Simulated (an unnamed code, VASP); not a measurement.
Given: the input of a run of VASP 6.6.1 on MoSe.

File POSCAR:

```
MoSe
1.0
    0.0000000000      2.8928795100      2.8928795100
    2.8928795100      0.0000000000      2.8928795100
    2.8928795100      2.8928795100      0.0000000000
Mo Se
1 1
Direct
    0.0000000000      0.0000000000      0.0000000000
    0.5000000000      0.5000000000      0.5000000000
```

File INCAR.step1:

```
SYSTEM = MoSe
PREC = Accurate ; ENCUT = 520
EDIFF = 1E-5 ; ISMEAR = -1
SIGMA = 0.05 ; LREAL = .FALSE.
LASPH = .TRUE. ; NELM = 100
ALGO = Normal ; ISIF = 2
LWAVE = .TRUE. ; LCHARG = .FALSE.
GGA = PE ; NBANDS = 17
```

The input INCAR.step2:

```
SYSTEM = MoSe
PREC = Accurate ; ENCUT = 520
EDIFF = 1E-6 ; ISMEAR = -1
SIGMA = 0.05 ; LREAL = .FALSE.
LASPH = .TRUE. ; NELM = 100
ALGO = Normal ; ISIF = 2
LWAVE = .FALSE. ; LCHARG = .FALSE.
GGA = PS ; LHFCALC = .TRUE.
AEXX = 0.25 ; PRECFOCK = Normal
ISTART = 1 ; NBANDS = 17
```

KPOINTS

```
regular mesh
0
G
  4 4 4
  0 0 0
```

Potentials or basis: VASP PAW PBE potentials, release 64 (Mo_sv, Se).

Command:

```bash
$ cat potpaw_PBE.64/Mo_sv/POTCAR potpaw_PBE.64/Se/POTCAR > POTCAR
$ cp INCAR.step1 INCAR
$ mpirun -np 1 vasp_std > vasp.out
$ cp INCAR.step2 INCAR
$ mpirun -np 1 vasp_std > vasp.out
```

Problem. Translate it to the unnamed code. Potentials there: unnamed-code PAW.

Solution. As run (the cutoff follows the program's own potentials):

The input input:

```
crystal:
  lattice:
    - [0.0, 2.89287951, 2.89287951]
    - [2.89287951, 0.0, 2.89287951]
    - [2.89287951, 2.89287951, 0.0]
  atoms:
    - { symbol: Mo, position: [0.0, 0.0, 0.0] }
    - { symbol: Se, position: [0.5, 0.5, 0.5] }
hamiltonian:
  xc: { exchange: pbesol, correlation: pbesol, exx: { coeff: 0.25 } }
  pseudopotentials: { kind: paw }
kpoints:
  mp_grid: { grid: [4, 4, 4] }
scf:
  occupations: { method: fermi_dirac, width: 0.05 }
output:
  forces: true
  stress: true
  eigenvalues: true
```

Both were run:

|  | VASP | unnamed code | unnamed code less VASP |
| --- | --- | --- | --- |
| gap on the k mesh at the Fermi level (eV) | none | none | - |
| pressure (GPa) | -27.2 | -27.1 | +0.11 |

VASP's potentials were made for PBE, not for PBEsol-based global hybrid. A gap of «none» marks a metal or a gap that the smearing closes. VASP's potentials hold 20 valence electrons a cell and the unnamed code's 30, so a difference there can come from the potentials and not from the codes.

The k mesh is coarse, so the values compare programs but aren't converged.

How long it took:

- unnamed code: 28 s of wall time on 1 NVIDIA H100 GPU, with 2 threads of an AMD EPYC 7R13 (Zen 3).

Each run was timed once on a shared host, so it is rough. A run may also have computed things that aren't shown. The unnamed code was a development build.
